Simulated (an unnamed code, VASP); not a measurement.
LiNbO3 in VASP and in the unnamed code

File INCAR:

```
PREC = Accurate
ENCUT = 600
EDIFF = 1E-6
ISMEAR = 0
SIGMA = 0.1
LREAL = False
LASPH = True
NELM = 60
ALGO = Normal
ISIF = 3
LWAVE = False
LCHARG = False
GGA = PE
IVDW = 12
IBRION = 2
NSW = 90
EDIFFG = -0.05
```

Contents of KPOINTS:

```
Automatic mesh
0
Gamma
  6 6 6
```

POSCAR

```
LiNbO3
1.0
    2.6060000000      1.5045748015      4.7853333333
   -2.6060000000      1.5045748015      4.7853333333
    0.0000000000     -3.0091496030      4.7853333333
Li Nb O
2 2 6
Direct
    0.3790000000      0.3790000000      0.3790000000
    0.6210000000      0.6210000000      0.6210000000
    0.1457000000      0.1457000000      0.1457000000
    0.8543000000      0.8543000000      0.8543000000
    0.5460000000      0.9430000000      0.2250000000
    0.2250000000      0.5460000000      0.9430000000
    0.9430000000      0.2250000000      0.5460000000
    0.4540000000      0.0570000000      0.7750000000
    0.7750000000      0.4540000000      0.0570000000
    0.0570000000      0.7750000000      0.4540000000
```

Input for the unnamed code:

```yaml
crystal:
  lattice:
    - [2.606, 1.5045748015, 4.7853333333]
    - [-2.606, 1.5045748015, 4.7853333333]
    - [0.0, -3.009149603, 4.7853333333]
  atoms:
    - { symbol: Li, position: [0.379, 0.379, 0.379] }
    - { symbol: Li, position: [0.621, 0.621, 0.621] }
    - { symbol: Nb, position: [0.1457, 0.1457, 0.1457] }
    - { symbol: Nb, position: [0.8543, 0.8543, 0.8543] }
    - { symbol: O, position: [0.546, 0.943, 0.225] }
    - { symbol: O, position: [0.225, 0.546, 0.943] }
    - { symbol: O, position: [0.943, 0.225, 0.546] }
    - { symbol: O, position: [0.454, 0.057, 0.775] }
    - { symbol: O, position: [0.775, 0.454, 0.057] }
    - { symbol: O, position: [0.057, 0.775, 0.454] }
basis:
  ecutwfc: 420
kpoints:
  mp_grid: { grid: [6, 6, 6] }
hamiltonian:
  xc: pbe
  dispersion: d3bj
scf:
  occupations: { method: gaussian, width: 0.1 }
output:
  forces: true
  stress: true
  eigenvalues: true
relax:
  adjacent_minimum: "off"
  f_tol: 0.05
  max_steps: 70
  cell: { stress_tol: 0.5 }
```

Alike in both runs: task relaxation of cell and atoms; functional PBE; dispersion D3(BJ); k mesh 6 × 6 × 6; occupations gaussian, width 0.1 eV; no spin polarisation.

```csv
,VASP,unnamed code
version,VASP 6.6.1,unnamed code
potentials or method,"VASP PAW PBE potentials, release 64 (Li_sv, Nb_sv, O), cutoff 600 eV","scalar-relativistic, plane waves, PAW"
valence electrons in the cell,68,68
```

|  | VASP | unnamed code | unnamed code less VASP |
| --- | --- | --- | --- |
| gap on the k mesh at the Fermi level, each at its own relaxed structure (eV) | 3.96 | 3.97 | +0.009 |
| relaxed volume (Å³/atom) | 10.97 | 11.05 | +0.085 |
| relaxed length of the cell vector where the two differ most (Å) | 5.574 | 5.592 | +0.0175 |

Noted on VASP's run: the cutoff is under 1.25 times that of the potentials, so the pressure is a little rough.

Time and hardware:

- unnamed code: 15 s of wall time on 2 threads of an AMD EPYC 9R45 (Zen 5), started by `dft run input.yaml --threads 2 --pin off --max-ram 5120MiB --backend cpu --events-out ev --progress --plain --runs-dir out`.

Each time is that of a single run on a shared host, so it is rough. The unnamed code's time covers its whole relaxation, of 7 steps. The unnamed code was a development build.
